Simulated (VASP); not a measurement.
A run of VASP 6.6.1 is set up as follows.

The input INCAR:

```
ALGO     = Normal         # electronic algorithm
EDIFF    = 1E-6           # SCF threshold, eV
ENCUT    = 600            # plane-wave cutoff, eV
GGA      = PE             # functional
GGA_COMPAT= F            
ISIF     = 2              # what is computed and relaxed
ISMEAR   = 0              # smearing method
LASPH    = T              # aspherical terms in the spheres
LCHARG   = F              # write CHGCAR
LREAL    = F              # projectors in reciprocal space
LWAVE    = F              # write WAVECAR
NBANDS   = 10             # bands
NELM     = 120            # most SCF steps
PREC     = Accurate       # precision mode
SIGMA    = 0.1            # smearing width, eV
```

Contents of KPOINTS:

```
k-points
0
Gamma
  8 8 6
```

Contents of POSCAR:

```
Os
1.0
    1.3370741496     -2.3132419157      0.0000000000
    1.3370741496      2.3132419157      0.0000000000
    0.0000000000      0.0000000000      2.5459631175
Os
1
Direct
    0.0000000000      0.0000000000      0.5000000000
```

Potentials or basis: VASP PAW PBE potentials, release 64 (Os).

Launch:

```sh
$ cat potpaw_PBE.64/Os/POTCAR > POTCAR
$ mpirun -np 1 vasp_std > vasp.out
```

**Question.** Estimate the pressure.

**Answer.** 0.1 GPa.

**Question.** Predict the band gap on the k mesh.

**Answer.** Zero (bands 4 and 5 overlap by 4.21 eV).

Stress tensor (GPa, compression positive):
```
 0.10  0.00  0.00
 0.00  0.31  0.00
 0.00  0.00 -0.11
```

Caveat: the k points lie up to 0.41 Å⁻¹ apart, too coarse for converged energies and pressures of a metal; spin-orbit coupling is left out, which moves the levels of the heavy elements.

Run time: the PBE single point behind this took 15 s (wall time) on one MPI rank of Intel Xeon (Emerald Rapids). The host was shared with other jobs.
